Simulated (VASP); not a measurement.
Set up this calculation in VASP 6.6.1, as the native input.

* Task: single point
* Functional: PBE
* Potentials or basis: VASP PAW PBE potentials, release 64 (Ge_d)
* Cutoff: 410 eV
* k mesh: 12 × 12 × 12
* Occupations: gaussian, width 0.1 eV
* Spin: no spin polarisation
* Dipole correction: no
* k mesh for the DOS: 18 × 18 × 18
* Occupations for the DOS: tetrahedron
* Further INCAR settings: ALGO = Normal; EDIFF = 1e-06

Ge:

```
Ge
1.0
     0.00000    2.88085    2.88085
     2.88085    0.00000    2.88085
     2.88085    2.88085    0.00000
Ge
2
Direct
  0.00000 0.00000 0.00000
  0.25000 0.25000 0.25000
```

One way to write it, as run:

POSCAR

```
Ge
1.0
    0.0000000000      2.8808467844      2.8808467844
    2.8808467844      0.0000000000      2.8808467844
    2.8808467844      2.8808467844      0.0000000000
Ge
2
Direct
    0.0000000000      0.0000000000      0.0000000000
    0.2500000000      0.2500000000      0.2500000000
```

INCAR.step1

```
ALGO = Normal
EDIFF = 1E-6
ENCUT = 410
GGA = PE
GGA_COMPAT = False
ISIF = 2
ISMEAR = 0
LASPH = True
LCHARG = True
LORBIT = 11
LREAL = False
LWAVE = False
NBANDS = 21
NEDOS = 2001
NELM = 120
PREC = Accurate
SIGMA = 0.1
```

KPOINTS.step1

```
k-points
0
Gamma
  12 12 12
```

INCAR.step2

```
ALGO = Normal
EDIFF = 1E-6
ENCUT = 410
GGA = PE
GGA_COMPAT = False
ICHARG = 11
ISIF = 2
ISMEAR = -5
LASPH = True
LCHARG = False
LORBIT = 11
LREAL = False
LWAVE = False
NEDOS = 1001
NELM = 120
PREC = Accurate
SIGMA = 0.1
```

KPOINTS.step2

```
k-points
0
Gamma
  18 18 18
```

Potentials or basis: VASP PAW PBE potentials, release 64 (Ge_d).

Launch:

```bash
$ cat potpaw_PBE.64/Ge_d/POTCAR > POTCAR
$ cp INCAR.step1 INCAR
$ cp KPOINTS.step1 KPOINTS
$ mpirun -np 1 vasp_std > vasp.out
$ cp INCAR.step2 INCAR
$ cp KPOINTS.step2 KPOINTS
$ mpirun -np 1 vasp_std > vasp.out
```

Results of the run:

```json
{"Valence electrons inside the program's atomic spheres": "Ge 12.36"}
```

Run time: 110 s on 1 thread of Intel Xeon 8481C, on a shared host, peak memory 0.22 GiB.
